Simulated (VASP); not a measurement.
Wanted: the native input for a VASP 6.6.1 run.

```yaml
Task: relaxation of cell and atoms
Functional: PBE
Potentials_or_basis: VASP PAW PBE potentials, release 64 (Sc_sv, Al, N)
Cutoff: 600 eV
k_mesh: 3 × 3 × 3
Occupations: gaussian, width 0.15 eV
Spin: no spin polarisation
Dipole_correction: no
Further_INCAR_settings: ALGO = Normal; EDIFF = 1e-07; IBRION = 2; EDIFFG = -0.08; NSW = 36; ISIF = 3
```

The structure of ScAl3N4 lies in POSCAR:

```
ScAl3N4
1.0
    5.0211868700      0.0000000000      0.0000000000
   -2.5105934400      4.3484753900      0.0000000000
    0.0000000000      0.0000000000      4.7636190900
Sc Al N
1 3 4
Direct
    0.0000000000      0.0000000000      0.0000000000
    0.5000000000      0.0000000000      0.5000000000
    0.0000000000      0.5000000000      0.5000000000
    0.5000000000      0.5000000000      0.5000000000
    0.0000000000      0.0000000000      0.3565744600
    0.0000000000      0.0000000000      0.6434255400
    0.3333333300      0.6666666700      0.5000000000
    0.6666666700      0.3333333300      0.5000000000
```

The cell was generated, and may not be a known phase.

One way to write it, as run:

INCAR

```
PREC     = Accurate       # precision mode
ENCUT    = 600            # plane-wave cutoff, eV
EDIFF    = 1E-7           # SCF threshold, eV
ISMEAR   = 0              # smearing method
SIGMA    = 0.15           # smearing width, eV
LREAL    = F              # projectors in reciprocal space
LASPH    = T              # aspherical terms in the spheres
NELM     = 120            # most SCF steps
ALGO     = Normal         # electronic algorithm
ISIF     = 3              # what is computed and relaxed
LWAVE    = F              # write WAVECAR
LCHARG   = F              # write CHGCAR
GGA      = PE             # functional
IBRION   = 2              # ionic algorithm
NSW      = 36             # ionic steps
EDIFFG   = -0.08          # ionic threshold
GGA_COMPAT= F            
NELMIN   = 4
```

KPOINTS

```
regular mesh
0
Gamma
  3 3 3
```

Potentials or basis: VASP PAW PBE potentials, release 64 (Sc_sv, Al, N).

Run with:

```console
$ cat potpaw_PBE.64/Sc_sv/POTCAR potpaw_PBE.64/Al/POTCAR potpaw_PBE.64/N/POTCAR > POTCAR
$ mpirun -np 1 vasp_std > vasp.out
```

Results of the run:

```yaml
Relaxed_volume: 20.59 Å³/atom
Relaxed_cell: a = 6.035 Å, b = 6.035 Å, c = 5.222 Å, α = 90.00°, β = 90.00°, γ = 120.00°
Space_group_after_relaxing_to_0.1_Å: P6/mmm (No. 191)
Pressure_after_relaxing: 0.0 GPa
Largest_force_after_relaxing: 0.010 eV/Å
Band_gap_on_the_k_mesh: zero (bands 20 and 21 overlap by 0.18 eV)
```

Caveat: the k points lie up to 0.40 Å⁻¹ apart in the final cell; the volume moved by over 15 % at a fixed basis, so the end points are rough; semilocal functionals underestimate gaps, and a narrow one can read as zero.

Wall time 14 min on 1 thread of Intel Xeon 8481C (shared host), peak memory 0.26 GiB.
